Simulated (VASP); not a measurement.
# BH in VASP: single point with r2SCAN

Aim: the single point of BH with r2SCAN.

Program: VASP 6.6.1. These are calculated values, not measurements. Logs are shortened: lines on timing, memory, paths and dates and some standing lists are left out, and cuts for length are marked.

## (1) The cell of the first run

The typed cell holds 4 atoms: a = 3.202 Å, b = 3.202 Å, c = 4.515 Å, α = 90.00°, β = 90.00°, γ = 120.00°.

## (2) Single point, r2SCAN

Contents of POSCAR:

```
BH
1.0
    3.2022290000      0.0000000000      0.0000000000
   -1.6011140000      2.7732140000      0.0000000000
    0.0000000000      0.0000000000      4.5148920000
B H
2 2
Direct
    0.3333000000      0.6667000000      0.0750000000
    0.6667000000      0.3333000000      0.9250000000
    0.3333000000      0.6667000000      0.3379630000
    0.6667000000      0.3333000000      0.6620370000
```

Contents of INCAR.step1:

```
PREC = Accurate ; ENCUT = 550
ISMEAR = 1 ; SIGMA = 0.025
LREAL = False ; LASPH = True
NELM = 120 ; NBANDS = 12
GGA = PE ; ALGO = Normal
EDIFF = 1E-5 ; LWAVE = True
LCHARG = False ; GGA_COMPAT = False
```

Contents of INCAR.step2:

```
PREC = Accurate ; ENCUT = 550
EDIFF = 1E-6 ; ISMEAR = 1
SIGMA = 0.025 ; LREAL = False
LASPH = True ; NELM = 120
ALGO = Normal ; ISIF = 2
LWAVE = False ; LCHARG = False
METAGGA = R2SCAN ; LMIXTAU = True
NBANDS = 12 ; ISTART = 1
GGA_COMPAT = False
```

Contents of KPOINTS:

```
regular mesh
0
Gamma
  6 6 4
```

Potentials or basis: VASP PAW PBE potentials, release 64 (B, H).

Started as:

```bash
cat potpaw_PBE.64/B/POTCAR potpaw_PBE.64/H/POTCAR > POTCAR
cp INCAR.step1 INCAR
mpirun -np 1 vasp_std > vasp.out
cp INCAR.step2 INCAR
mpirun -np 1 vasp_std > vasp.out
```

OUTCAR:

```text
PREC = Accurate
   ENCUT = 550
   EDIFF = 1E-6
   ISMEAR = 1
   LREAL = False
   LASPH = True
   NELM = 120
   ISIF = 2
   METAGGA = R2SCAN
   ISTART = 1

 ion  position               nearest neighbor table
   1  0.333  0.667  0.075-   3 1.19   2 1.97   2 1.97   2 1.97
   2  0.667  0.333  0.925-   4 1.19   1 1.97   1 1.97   1 1.97
   3  0.333  0.667  0.338-   1 1.19
   4  0.667  0.333  0.662-   2 1.19

  LATTYP: Found a hexagonal cell.
 ALAT       =     3.2022290000
 C/A-ratio  =     1.4099216514

  Lattice vectors:

 A1 = (   3.2022290000,   0.0000000000,   0.0000000000)
 A2 = (  -1.6011140000,   2.7732140000,   0.0000000000)
 A3 = (   0.0000000000,   0.0000000000,   4.5148920000)

Analysis of symmetry for initial positions (statically):
=====================================================================
 Subroutine PRICEL returns:
 Original cell was already a primitive cell.

 Routine SETGRP: Setting up the symmetry group for a
 hexagonal supercell.

 Subroutine GETGRP returns: Found  4 space group operations
 (whereof  4 operations were pure point group operations)
 out of a pool of 24 trial point group operations.

The static configuration has the point symmetry C_2h.

Analysis of symmetry for dynamics (positions and initial velocities):
=====================================================================
 Subroutine PRICEL returns:
 Original cell was already a primitive cell.

 Routine SETGRP: Setting up the symmetry group for a
 hexagonal supercell.

 Subroutine GETGRP returns: Found  4 space group operations
 (whereof  4 operations were pure point group operations)
 out of a pool of 24 trial point group operations.

The dynamic configuration has the point symmetry C_2h.

 Subroutine INISYM returns: Found  4 space group operations
 (whereof  4 operations are pure point group operations),
 and found     1 'primitive' translations

----------------------------------------------------------------------------------------

                                     Primitive cell

  volume of cell :      40.0943

  direct lattice vectors                    reciprocal lattice vectors
     3.202229000  0.000000000  0.000000000     0.312282476  0.180296163  0.000000000
    -1.601114000  2.773214000  0.000000000     0.000000000  0.360592439  0.000000000
     0.000000000  0.000000000  4.514892000     0.000000000  0.000000000  0.221489240

  length of vectors
     3.202229000  3.202230774  4.514892000     0.360592639  0.360592439  0.221489240

  position of ions in fractional coordinates (direct lattice)
     0.333300000  0.666700000  0.075000000
     0.666700000  0.333300000  0.925000000
     0.333300000  0.666700000  0.337963000
     0.666700000  0.333300000  0.662037000

  ion indices of the primitive-cell ions
   primitive index   ion index
                 1           1
                 2           2
                 3           3
                 4           4

----------------------------------------------------------------------------------------

 KPOINTS: regular mesh

Automatic generation of k-mesh.
 Grid dimensions read from file:
 generate k-points for:    6    6    4

 Generating k-lattice:

  Cartesian coordinates                     Fractional coordinates (reciprocal lattice)
     0.052047079  0.030049361  0.000000000     0.166666667  0.000000000  0.000000000
     0.000000000  0.060098740  0.000000000     0.000000000  0.166666667  0.000000000
     0.000000000  0.000000000  0.055372310     0.000000000  0.000000000  0.250000000

  Length of vectors
     0.060098773  0.060098740  0.055372310

  Shift w.r.t. Gamma in fractional coordinates (k-lattice)
     0.000000000  0.000000000  0.000000000

 Subroutine IBZKPT returns following result:
 ===========================================

 Found     47 irreducible k-points:

 Following reciprocal coordinates:
            Coordinates               Weight
  0.000000  0.000000  0.000000      1.000000
  0.166667  0.000000  0.000000      4.000000
 -0.166667  0.166667  0.000000      2.000000
  0.333333  0.000000  0.000000      4.000000
 -0.333333  0.333333  0.000000      2.000000
  0.500000  0.000000  0.000000      2.000000
[... 16 lines left out ...]
  0.500000  0.000000  0.250000      4.000000
  0.500000  0.500000  0.250000      2.000000
 [... further k-points ...]
   k-points           NKPTS =     47   k-points in BZ     NKDIM =     47   number of bands    NBANDS=     12
   number of dos      NEDOS =    301   number of ions     NIONS =      4
   total plane-waves  NPLWV =  20736
   dimension x,y,z NGX =    24 NGY =   24 NGZ =   36
   dimension x,y,z NGXF=    48 NGYF=   48 NGZF=   72
   ions per type =               2   2
   NGX,Y,Z   is equivalent  to a cutoff of  12.46, 12.46, 13.26 a.u.
   NGXF,Y,Z  is equivalent  to a cutoff of  24.92, 24.92, 26.51 a.u.
 SYSTEM =  unknown system
   PREC   = accura    normal or accurate (medium, high low for compatibility)
   ISTART =      1    job   : 0-new  1-cont  2-samecut
   ICHARG =      0    charge: 1-file 2-atom 10-const
   ISPIN  =      1    spin polarized calculation?
   LNONCOLLINEAR =      F non collinear calculations
   LSORBIT =      F    spin-orbit coupling
   LASPH  =      T    aspherical Exc in radial PAW
   ENCUT  =  550.0 eV  40.42 Ry    6.36 a.u.   6.12  6.12  8.63*2*pi/ulx,y,z
   NELM   =    120;   NELMIN=  2; NELMDL=  0     # of ELM steps
   EDIFF  = 0.1E-05   stopping-criterion for ELM
   LREAL  =      F    real-space projection
   EDIFFG = 0.1E-04   stopping-criterion for IOM
   NSW    =      0    number of steps for IOM
   IBRION =     -1    ionic relax: 0-MD 1-quasi-New 2-CG
   NFREE  =      0    steps in history (QN), initial steepest desc. (CG)
   ISIF   =      2    stress and relaxation
   ISYM   =      2    0-nonsym 1-usesym 2-fastsym
   POTIM  = 0.5000    time-step for ionic-motion
   TEBEG  =    0.0;   TEEND  =   0.0 temperature during run
   PSTRESS=    0.0 pullay stress
   NELECT =       8.0000    total number of electrons
   NUPDOWN=      -1.0000    fix difference up-down
   EMIN   =  10.00;   EMAX   =-10.00  energy-range for DOS
   EFERMI =   0.00;   METHOD = LEGACY
   ISMEAR =     1;   SIGMA  =   0.03  broadening in eV -4-tet -1-fermi 0-gaus
   EFERMI_NEDOS =   21; number of points for ismear=-14 and -15
   IALGO  =     38    algorithm
   IMIX   =      4    mixing-type and parameters
     AMIX     =   0.40;   BMIX     =  1.00
     AMIX_MAG =   1.60;   BMIX_MAG =  1.00
  volume/ion in A,a.u.               =      10.02        67.64
  Fermi-wavevector in a.u.,A,eV,Ry     =   0.956630  1.807768 12.451236  0.915140
  Thomas-Fermi vector in A             =   2.085575
   LORBIT       =      0    0 simple, 1 ext, 2 COOP (PROOUT), +10 PAW based schemes
   METAGGA = R2SCAN    functional components
   LHFCALC =     F    Hartree Fock is set to
   AEXX    =    0.0000 exact exchange contribution
   IVDW    =     0    specifies the selected vdW correction
   LEPSILON=     F    determine dielectric tensor
   LRPA    =     F    only Hartree local field effects (RPA)
 non-spin polarized calculation
 Methfessel and Paxton  Order N= 1 SIGMA  =   0.03
  energy-cutoff  :      550.00
  volume of cell :       40.09
 maximum number of plane-waves:      1192
   NGX = 13   NGY = 13   NGZ = 17

 number of electron       7.9999999 magnetization

 Free energy of the ion-electron system (eV)
  ---------------------------------------------------
  ext. energy  EPLUGINS =         0.00000000
  ---------------------------------------------------
  free energy    TOTEN  =       -18.31019283 eV

  energy without entropy =      -18.30950930  energy(sigma->0) =      -18.30996499

 E-fermi :  -1.9758     XC(G=0):  -8.7489

 val. band max:       -1.9878185663   @ k =   0.3333   0.1667   0.0000
 cond. band min:      -1.9730464214   @ k =   0.5000   0.3333   0.5000
 fundamental gap:      0.0147721449
 Fermi energy:        -1.9758488367

 k-point     1 :       0.0000    0.0000    0.0000
  band No.  band energies     occupation
      1     -11.7371      2.00000
      2      -6.0804      2.00000
      3      -3.1865      2.00000
      4       1.3012      0.00000
      5       1.3051      0.00000
      6       6.6182      0.00000
      7       6.9748      0.00000
      8       6.9785      0.00000
      9       8.5915      0.00000
     10      13.2883      0.00000
     11      14.5324      0.00000
     12      18.0712      0.00000

 k-point     2 :       0.1667    0.0000    0.0000
  band No.  band energies     occupation
      1     -11.3030      2.00000
      2      -5.8838      2.00000
      3      -3.0360      2.00000
      4      -0.6626      0.00000
      5       0.5583      0.00000
      6       6.1021      0.00000
      7       7.9144      0.00000
      8       8.1425      0.00000
      9       9.1504      0.00000
     10      11.7390      0.00000
     11      14.3813      0.00000
     12      17.3060      0.00000

 k-point     3 :      -0.1667    0.1667    0.0000
  band No.  band energies     occupation
      1     -11.3030      2.00000
      2      -5.8838      2.00000
      3      -3.0359      2.00000
      4      -0.6609      0.00000
      5       0.5561      0.00000
      6       6.1019      0.00000
      7       7.9139      0.00000
      8       8.1444      0.00000
      9       9.1497      0.00000
     10      11.7381      0.00000
     11      14.3834      0.00000
     12      17.3045      0.00000
[... 286 lines left out ...]
 k-point    23 :       0.5000    0.0000    0.2500
  band No.  band energies     occupation
      1      -8.5138      2.00000
      2      -7.0605      2.00000
      3      -4.2120      2.00000
      4      -2.7056      2.00000
      5      -0.8411      0.00000
      6       5.8652      0.00000
      7       6.6302      0.00000
      8       8.9273      0.00000
      9       9.7768      0.00000
     10      11.1992      0.00000
     11      15.1699      0.00000
     12      16.8755      0.00000

 k-point    24 :       0.5000    0.5000    0.2500
  band No.  band energies     occupation
      1      -8.5142      2.00000
      2      -7.0596      2.00000
      3      -4.2125      2.00000
      4      -2.7042      2.00000
      5      -0.8425      0.00000
      6       5.8650      0.00000
      7       6.6285      0.00000
      8       8.9288      0.00000
      9       9.7770      0.00000
     10      11.1979      0.00000
     11      15.1687      0.00000
     12      16.8758      0.00000

 [... further k-points ...]

------------------------ aborting loop because EDIFF is reached ----------------------------------------

  FORCE on cell =-STRESS in cart. coord.  units (eV):
  Direction    XX          YY          ZZ          XY          YZ          ZX
  --------------------------------------------------------------------------------------
  -------------------------------------------------------------------------------------
  Total       -5.0275842     -5.0194178      2.2496810      0.0070787      0.0006156     -0.0010658
  in kB     -200.9031732   -200.5768452     89.8976615      0.2828653      0.0245989     -0.0425914
  external PRESSURE =    -103.8607856 kB  Pullay stress =       0.0000000 kB

 VOLUME and BASIS-vectors are now :
 -----------------------------------------------------------------------------
  energy-cutoff  :      550.00
  volume of cell :       40.09
      direct lattice vectors                 reciprocal lattice vectors
     3.202229000  0.000000000  0.000000000     0.312282476  0.180296163  0.000000000
    -1.601114000  2.773214000  0.000000000     0.000000000  0.360592439  0.000000000
     0.000000000  0.000000000  4.514892000     0.000000000  0.000000000  0.221489240

 POSITION                                       TOTAL-FORCE (eV/Angst)
 -----------------------------------------------------------------------------------
     -0.00016      1.84890      0.33862        -0.007698      0.004445      1.388300
      1.60127      0.92431      4.17628         0.007698     -0.004445     -1.388300
     -0.00016      1.84890      1.52587         0.001377     -0.000795      0.386400
      1.60127      0.92431      2.98903        -0.001377      0.000795     -0.386400
 -----------------------------------------------------------------------------------
    total drift:                                0.000000      0.000000      0.000000

  FREE ENERGIE OF THE ION-ELECTRON SYSTEM (eV)
  ---------------------------------------------------
  free  energy   TOTEN  =       -18.3101928321 eV

  energy  without entropy=      -18.3095093024  energy(sigma->0) =      -18.30996499
```

It took 66 s on 1 thread of Intel Xeon 8481C, shared host; peak memory 0.17 GiB.

What came out:

```
Free energy            : -18.3102 eV
Pressure               : -10.4 GPa
Largest force          : 1.388 eV/Å
Band gap on the k mesh : zero (bands 4 and 5 overlap by 4.82 eV)
```

Forces on the atoms (eV/Å):
```
B   -0.008  0.004  1.388
B    0.008 -0.004 -1.388
H    0.001 -0.001  0.386
H   -0.001  0.001 -0.386
```

Stress tensor (GPa, compression positive):
```
-20.09   0.03   0.00
  0.03 -20.06   0.00
  0.00   0.00   8.99
```

Caveat: the k points lie up to 0.38 Å⁻¹ apart, too coarse for converged energies and pressures of a metal; the PAW data sets were made with another functional, which shifts forces and pressure a little.
